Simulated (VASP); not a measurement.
# WSe2 in VASP: further runs

Aim: see how the results for WSe2 move with the level of theory and the settings. Levels: PBEsol+D3(BJ), PBEsol+D4. Tasks: single point.

Program: VASP 6.6.1. These are calculated values, not measurements. Logs are shortened: lines on timing, memory, paths and dates and some standing lists are left out, and cuts for length are marked.

## 1. The cell of the first run

The cell holds a slab with vacuum, 3 atoms: a = 3.318 Å, b = 3.318 Å, c = 16.658 Å, α = 90.00°, β = 90.00°, γ = 120.00°.

## 2. Single point, PBEsol+D3(BJ)

The input, INCAR:

```
ALGO = Normal ; EDIFF = 1E-6
ENCUT = 500 ; GGA = PS
GGA_COMPAT = False ; ISIF = 2
ISMEAR = 0 ; IVDW = 12
LASPH = True ; LCHARG = True
LELF = True ; LREAL = False
LVHAR = True ; LWAVE = False
NBANDS = 20 ; NELM = 120
PREC = Accurate ; SIGMA = 0.1
```

The input, KPOINTS:

```
k-points
0
Gamma
  6 6 1
```

The input, POSCAR:

```
WSe2
1.0
    3.3179375931      0.0000000000      0.0000000000
   -1.6589687966      2.8734182438      0.0000000000
    0.0000000000      0.0000000000     16.6581424200
W Se
1 2
Direct
    0.0000000000      0.0000000000      0.0000000000
    0.3333333300      0.6666666700      0.0997865200
    0.3333333300      0.6666666700      0.9002134800
```

Potentials or basis: VASP PAW PBE potentials, release 64 (W_sv, Se).

The run is started by

```bash
$ cat potpaw_PBE.64/W_sv/POTCAR potpaw_PBE.64/Se/POTCAR > POTCAR
$ mpirun -np 1 vasp_std > vasp.out
```

OUTCAR:

```text
EDIFF = 1E-6
   ENCUT = 500
   GGA = PS
   ISIF = 2
   ISMEAR = 0
   IVDW = 12
   LASPH = True
   LREAL = False
   NELM = 120
   PREC = Accurate
 IVDW          = 12

 ion  position               nearest neighbor table
   1  0.000  0.000  0.000-   2 2.54   3 2.54   2 2.54   3 2.54   2 2.54   3 2.54
   2  0.333  0.667  0.100-   1 2.54   1 2.54   1 2.54
   3  0.333  0.667  0.900-   1 2.54   1 2.54   1 2.54

  LATTYP: Found a hexagonal cell.
 ALAT       =     3.3179375931
 C/A-ratio  =     5.0206316281

  Lattice vectors:

 A1 = (   3.3179375931,   0.0000000000,   0.0000000000)
 A2 = (  -1.6589687966,   2.8734182438,   0.0000000000)
 A3 = (   0.0000000000,   0.0000000000,  16.6581424200)

Analysis of symmetry for initial positions (statically):
=====================================================================
 Subroutine PRICEL returns:
 Original cell was already a primitive cell.

 Routine SETGRP: Setting up the symmetry group for a
 hexagonal supercell.

 Subroutine GETGRP returns: Found 12 space group operations
 (whereof 12 operations were pure point group operations)
 out of a pool of 24 trial point group operations.

The static configuration has the point symmetry D_3h.

Analysis of symmetry for dynamics (positions and initial velocities):
=====================================================================
 Subroutine PRICEL returns:
 Original cell was already a primitive cell.

 Routine SETGRP: Setting up the symmetry group for a
 hexagonal supercell.

 Subroutine GETGRP returns: Found 12 space group operations
 (whereof 12 operations were pure point group operations)
 out of a pool of 24 trial point group operations.

The dynamic configuration has the point symmetry D_3h.

 Subroutine INISYM returns: Found 12 space group operations
 (whereof 12 operations are pure point group operations),
 and found     1 'primitive' translations

----------------------------------------------------------------------------------------

                                     Primitive cell

  volume of cell :     158.8158

[... 62 lines left out ...]
 SYSTEM =  unknown system
   PREC   = accura    normal or accurate (medium, high low for compatibility)
   ISTART =      0    job   : 0-new  1-cont  2-samecut
   ICHARG =      2    charge: 1-file 2-atom 10-const
   ISPIN  =      1    spin polarized calculation?
   LNONCOLLINEAR =      F non collinear calculations
   LSORBIT =      F    spin-orbit coupling
   LASPH  =      T    aspherical Exc in radial PAW
   ENCUT  =  500.0 eV  36.75 Ry    6.06 a.u.   6.05  6.05 30.37*2*pi/ulx,y,z
   NELM   =    120;   NELMIN=  2; NELMDL= -5     # of ELM steps
   EDIFF  = 0.1E-05   stopping-criterion for ELM
   LREAL  =      F    real-space projection
   EDIFFG = 0.1E-04   stopping-criterion for IOM
   NSW    =      0    number of steps for IOM
   IBRION =     -1    ionic relax: 0-MD 1-quasi-New 2-CG
   NFREE  =      0    steps in history (QN), initial steepest desc. (CG)
   ISIF   =      2    stress and relaxation
   ISYM   =      2    0-nonsym 1-usesym 2-fastsym
   POTIM  = 0.5000    time-step for ionic-motion
   TEBEG  =    0.0;   TEEND  =   0.0 temperature during run
   PSTRESS=    0.0 pullay stress
   NELECT =      26.0000    total number of electrons
   NUPDOWN=      -1.0000    fix difference up-down
   EMIN   =  10.00;   EMAX   =-10.00  energy-range for DOS
   EFERMI =   0.00;   METHOD = LEGACY
   ISMEAR =     0;   SIGMA  =   0.10  broadening in eV -4-tet -1-fermi 0-gaus
   EFERMI_NEDOS =   21; number of points for ismear=-14 and -15
   IALGO  =     38    algorithm
   IMIX   =      4    mixing-type and parameters
     AMIX     =   0.40;   BMIX     =  1.00
     AMIX_MAG =   1.60;   BMIX_MAG =  1.00
  volume/ion in A,a.u.               =      52.94       357.25
  Fermi-wavevector in a.u.,A,eV,Ry     =   0.895574  1.692389 10.912587  0.802053
  Thomas-Fermi vector in A             =   2.017923
   LORBIT       =      0    0 simple, 1 ext, 2 COOP (PROOUT), +10 PAW based schemes
   GGA     = PS    functional components
   LHFCALC =     F    Hartree Fock is set to
   AEXX    =    0.0000 exact exchange contribution
   IVDW    =    12    specifies the selected vdW correction
   LEPSILON=     F    determine dielectric tensor
   LRPA    =     F    only Hartree local field effects (RPA)
 non-spin polarized calculation
 Gauss-broadening in eV      SIGMA  =   0.10
  energy-cutoff  :      500.00
  volume of cell :      158.82
 maximum number of plane-waves:      4086
   NGX = 13   NGY = 13   NGZ = 61

 number of electron      25.9999992 magnetization

 Free energy of the ion-electron system (eV)
  ---------------------------------------------------
  ext. energy  EPLUGINS =         0.00000000
  ---------------------------------------------------
  free energy    TOTEN  =       -23.21592954 eV

  energy without entropy =      -23.21592954  energy(sigma->0) =      -23.21592954

 E-fermi :  -0.5324     XC(G=0):  -4.7833

 val. band max:       -0.9706255048   @ k =   0.3333   0.3333   0.0000
 cond. band min:       0.5436148227   @ k =   0.3333   0.3333   0.0000
 fundamental gap:      1.5142403275
 Fermi energy:        -0.5323650209

 k-point     1 :       0.0000    0.0000    0.0000
  band No.  band energies     occupation
      1     -74.9703      2.00000
      2     -39.2024      2.00000
      3     -39.0929      2.00000
      4     -39.0929      2.00000
      5     -15.7114      2.00000
      6     -14.4148      2.00000
[... 150 lines left out ...]
     19       5.4200      0.00000
     20       7.7270      0.00000

------------------------ aborting loop because EDIFF is reached ----------------------------------------

 Edisp (eV)   -0.84058

 E8    (eV) :    -0.5843

  FORCE on cell =-STRESS in cart. coord.  units (eV):
  Direction    XX          YY          ZZ          XY          YZ          ZX
  --------------------------------------------------------------------------------------
  -------------------------------------------------------------------------------------
  Total      -2.13617    -2.13617    -0.46286     0.00000     0.00000     0.00000
  in kB     -21.55031   -21.55031    -4.66942     0.00000     0.00000     0.00000
  external pressure =      -15.92 kB  Pullay stress =        0.00 kB

 VOLUME and BASIS-vectors are now :
 -----------------------------------------------------------------------------
  energy-cutoff  :      500.00
  volume of cell :      158.82
      direct lattice vectors                 reciprocal lattice vectors
     3.317937593  0.000000000  0.000000000     0.301392046  0.174008779  0.000000000
    -1.658968797  2.873418244  0.000000000     0.000000000  0.348017558  0.000000000
     0.000000000  0.000000000 16.658142420     0.000000000  0.000000000  0.060030703

 POSITION                                       TOTAL-FORCE (eV/Angst)
 -----------------------------------------------------------------------------------
      0.00000      0.00000      0.00000         0.000000      0.000000      0.000000
     -0.00000      1.91561      1.66226        -0.000000      0.000000     -0.128726
     -0.00000      1.91561     14.99588         0.000000      0.000000      0.128726
 -----------------------------------------------------------------------------------
    total drift:                                0.000011     -0.000006     -0.000000

  FREE ENERGIE OF THE ION-ELECTRON SYSTEM (eV)
  ---------------------------------------------------
  free  energy   TOTEN  =       -24.0565055358 eV

  energy  without entropy=      -24.0565055358  energy(sigma->0) =      -24.05650554
```

Run time: 43 s. Hardware: 1 thread of Intel Xeon 8259CL, shared host; peak memory 0.25 GiB.

What came out:

| Item | Value |
| --- | --- |
| Free energy | -24.0565 eV |
| Largest force | 0.129 eV/Å |
| Band gap on the k mesh | 1.51 eV |
| Dispersion energy per atom | -0.280 eV |

Forces in eV/Å, atoms in the order of the input:
```
W    0.000  0.000  0.000
Se   0.000  0.000 -0.129
Se   0.000  0.000  0.129
```

Caveat: there is no dipole correction, which matters where the two faces differ; the PAW data sets were made with another functional, which shifts forces and pressure a little; spin-orbit coupling is left out, which moves the levels of the heavy elements.

## 3. Single point, PBEsol+D3(BJ)

This run uses another cell than the first one.

The input, INCAR:

```
SYSTEM = WSe2
ALGO     = Normal         ! electronic algorithm
EDIFF    = 1E-6           ! SCF threshold, eV
ENCUT    = 500            ! plane-wave cutoff, eV
GGA      = PS             ! functional
GGA_COMPAT= .False.      
ISIF     = 2              ! what is computed and relaxed
ISMEAR   = 0              ! smearing method
IVDW     = 12             ! dispersion correction
LASPH    = .True.         ! aspherical terms in the spheres
LCHARG   = .False.        ! write CHGCAR
LREAL    = .False.        ! projectors in reciprocal space
LWAVE    = .False.        ! write WAVECAR
NBANDS   = 20             ! bands
NELM     = 120            ! most SCF steps
PREC     = Accurate       ! precision mode
SIGMA    = 0.02           ! smearing width, eV
```

The input, KPOINTS:

```
k-points
0
Gamma
  9 9 2
  0 0 0
```

The input, POSCAR:

```
WSe2
1.0
    3.2406518336      0.0000000000      0.0000000000
   -1.6203259168      2.8064868127      0.0000000000
    0.0000000000      0.0000000000     16.6406834401
W Se
1 2
Direct
    0.0000000000      0.0000000000      0.0000000000
    0.3333333333      0.6666666667      0.1010121272
    0.3333333333      0.6666666667      0.8989878728
```

Potentials or basis: VASP PAW PBE potentials, release 64 (W_sv, Se).

The run is started by

```bash
$ cat potpaw_PBE.64/W_sv/POTCAR potpaw_PBE.64/Se/POTCAR > POTCAR
$ mpirun -np 1 vasp_std > vasp.out
```

Run time: 1.7 min. Hardware: 1 thread of Intel Xeon 8259CL, shared host; peak memory 0.28 GiB.

The run converged. Its results:

```
Free energy                : -24.1053 eV
Largest force              : 0.059 eV/Å
Band gap on the k mesh     : 1.73 eV (least direct gap 1.81 eV)
Dispersion energy per atom : -0.293 eV
```

Forces in eV/Å, atoms in the order of the input:
```
W    0.000  0.000  0.000
Se   0.000  0.000  0.059
Se   0.000  0.000 -0.059
```

Levels at points of the mesh, in eV from the valence-band top:
```csv
k point,band 11,band 12,band 13,band 14,band 15,band 16
"(0.00, 0.00, 0.00)",-1.10,-1.10,-0.52,3.15,3.15,3.33
"(0.00, 0.00, 0.50)",-1.10,-1.10,-0.52,3.15,3.15,3.33
```

Caveat: there is no dipole correction, which matters where the two faces differ; the PAW data sets were made with another functional, which shifts forces and pressure a little; spin-orbit coupling is left out, which moves the levels of the heavy elements.

## 4. Single point, PBEsol+D4

This run uses another cell than the first one.

The input, INCAR:

```
SYSTEM = WSe2
PREC = Accurate
ENCUT = 500
EDIFF = 1E-6
ISMEAR = 0
SIGMA = 0.02
LREAL = .False.
LASPH = .True.
NELM = 120
ALGO = Normal
ISIF = 2
LWAVE = .False.
LCHARG = .False.
GGA = PS
IVDW = 13
NBANDS = 20
GGA_COMPAT = .False.
```

The input, KPOINTS:

```
Automatic mesh
0
Gamma
  9 9 2
  0 0 0
```

POSCAR is that of step 3.

The run is started by

```bash
$ cat potpaw_PBE.64/W_sv/POTCAR potpaw_PBE.64/Se/POTCAR > POTCAR
$ mpirun -np 1 vasp_std > vasp.out
```

Run time: 1.9 min. Hardware: 1 thread of Intel Xeon 8259CL, shared host; peak memory 0.27 GiB.

The run converged. Its results:

```yaml
Free_energy: -23.8142 eV
Largest_force: 0.075 eV/Å
Band_gap_on_the_k_mesh: 1.73 eV (least direct gap 1.81 eV)
Dispersion_energy_per_atom: -0.196 eV
```

Forces on the atoms (eV/Å):
```
W    0.000  0.000  0.000
Se   0.000  0.000  0.075
Se   0.000  0.000 -0.075
```

Levels at points of the mesh, in eV from the valence-band top:
| k point | band 10 | band 11 | band 12 | band 13 | band 14 | band 15 | band 16 | band 17 |
| --- | --- | --- | --- | --- | --- | --- | --- | --- |
| (0.00, 0.00, 0.00) | -2.29 | -1.10 | -1.10 | -0.52 | 3.15 | 3.15 | 3.33 | 3.33 |
| (0.00, 0.00, 0.50) | -2.29 | -1.10 | -1.10 | -0.52 | 3.15 | 3.15 | 3.33 | 3.33 |

Caveat: there is no dipole correction, which matters where the two faces differ; the PAW data sets were made with another functional, which shifts forces and pressure a little; spin-orbit coupling is left out, which moves the levels of the heavy elements.

## 5. The runs side by side

```tsv
level	cell	k mesh	smearing	gap on the mesh (eV)	largest force (eV/Å)
PBEsol+D3(BJ)	a = 3.318, b = 3.318, c = 16.658 Å, angles 90.0, 90.0, 120.0°, 3 atoms, atomic positions A	6 × 6 × 1	gaussian 0.1 eV	1.51	0.13
PBEsol+D3(BJ)	a = 3.241, b = 3.241, c = 16.641 Å, angles 90.0, 90.0, 120.0°, 3 atoms, atomic positions B	9 × 9 × 2	gaussian 0.02 eV	1.73	0.06
PBEsol+D4	a = 3.241, b = 3.241, c = 16.641 Å, angles 90.0, 90.0, 120.0°, 3 atoms, atomic positions B	9 × 9 × 2	gaussian 0.02 eV	1.73	0.08
```

Alike in all rows: task single point; potentials or basis VASP PAW PBE potentials, release 64 (W_sv, Se); no spin polarisation; cutoff (eV) 500.

Caveats: there is no dipole correction, which matters where the two faces differ; the PAW data sets were made with another functional, which shifts forces and pressure a little; spin-orbit coupling is left out, which moves the levels of the heavy elements.

Total energies depend on the potentials used, so only differences within one code and one set of settings carry meaning.
